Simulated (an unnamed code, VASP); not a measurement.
**One calculation of ZnHgO2, two programs**

```
CELL_PARAMETERS angstrom
3.39163 0.00000 0.00000
0.00000 3.39163 0.00000
0.00000 0.00000 5.29492
ATOMIC_POSITIONS crystal
Zn 0.00000 0.00000 0.00000
O 0.00000 0.50000 0.20343
O 0.50000 0.00000 0.79657
Hg 0.50000 0.50000 0.50000
```

Alike in both runs: task single point; functional r2SCAN; k mesh 6 × 6 × 4; occupations fermi-dirac, width 0.02 eV; no spin polarisation.

|  | VASP | unnamed code |
| --- | --- | --- |
| version | VASP 6.6.1 | unnamed code |
| potentials or method | VASP PAW PBE potentials, release 64 (Zn, O, Hg) | plane waves, PAW |
| plane-wave cutoff (eV) | 520 | 500 |
| valence electrons in the cell | 36 | 44 |

|  | VASP | unnamed code | unnamed code less VASP |
| --- | --- | --- | --- |
| pressure (GPa) | -5.4 | -6.2 | -0.87 |
| rms of the force components (eV/Å) | 0.011 | 0.011 | -0.0003 |

VASP's potentials were made for PBE, not for r2SCAN. VASP's potentials hold 36 valence electrons a cell and the unnamed code's 44, so a difference there can come from the potentials and not from the codes.

Neither program's run includes spin-orbit coupling.

How long it took:

- unnamed code: 7.3 s of wall time on 2 threads of an Arm Neoverse V1, started by `dft run input.yaml --threads 2 --pin off --max-ram 2764MiB --backend cpu --events-out ev --progress --plain --runs-dir out`.

Each time is that of a single run on a host shared with other jobs, which can slow it. A time includes anything else that the run computed. The unnamed code was a development build. These times show the scale of the cost.
